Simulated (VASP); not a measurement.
The system is YbH3.

```
Yb H
1.0
     0.00000    2.60497    2.60497
     2.60497    0.00000    2.60497
     2.60497    2.60497    0.00000
Yb H
1 3
Direct
  0.00000 0.00000 0.00000
  0.75000 0.75000 0.75000
  0.25000 0.25000 0.25000
  0.50000 0.50000 0.50000
```

| Item | Value |
| --- | --- |
| Program | VASP 6.6.1 |
| Task | relaxation of cell and atoms |
| Functional | PBE |
| Potentials or basis | VASP PAW PBE potentials, release 64 (Yb, H) |
| Cutoff | 600 eV |
| k mesh | 7 × 7 × 7 |
| Occupations | gaussian, width 0.05 eV |
| Spin | no spin polarisation |

At the start: pressure -5.4 GPa; volume 8.84 Å³/atom.

Question: How do energy, volume and symmetry change on relaxing?

Answer: Over 5 steps the energy falls by 11.3 meV/atom and the volume is 8.22 Å³/atom (-6.9 %); space group Fm-3m (No. 225, to 0.1 Å) before and after.

Step by step:
| step | energy change (eV) | largest force (eV/Å) | pressure (GPa) | volume (Å³) |
| --- | --- | --- | --- | --- |
| 1 | 0.0000 | 0.0000 | -5.38 | 35.35 |
| 2 | -0.0372 | 0.0000 | -2.17 | 33.86 |
| 3 | -0.0440 | 0.0000 | -0.95 | 33.24 |
| 4 | -0.0400 | 0.0000 | 2.51 | 32.04 |
| 5 | -0.0453 | 0.0000 | -0.44 | 32.90 |

Final structure:
```cif
data_structure
_symmetry_space_group_name_H-M 'P 1'
_symmetry_Int_Tables_number 1
_cell_length_a 3.5966
_cell_length_b 3.5966
_cell_length_c 3.5966
_cell_angle_alpha 60.000
_cell_angle_beta 60.000
_cell_angle_gamma 60.000
_cell_volume 32.90
loop_
_atom_site_label
_atom_site_type_symbol
_atom_site_fract_x
_atom_site_fract_y
_atom_site_fract_z
_atom_site_occupancy
Yb1 Yb 0.00000 0.00000 0.00000 1
H1 H 0.75000 0.75000 0.75000 1
H2 H 0.25000 0.25000 0.25000 1
H3 H 0.50000 0.50000 0.50000 1
```

Caveat: an odd number of electrons without spin polarisation forces a metal; a magnetic or distorted state may lie lower.

Time and hardware: the PBE cell relaxation behind this (4 atoms in its input) took 2.8 min (wall time) on one MPI rank of Intel Xeon 8481C. Command: `mpirun -np 1 vasp_std > vasp.out`. The host was shared with other jobs.
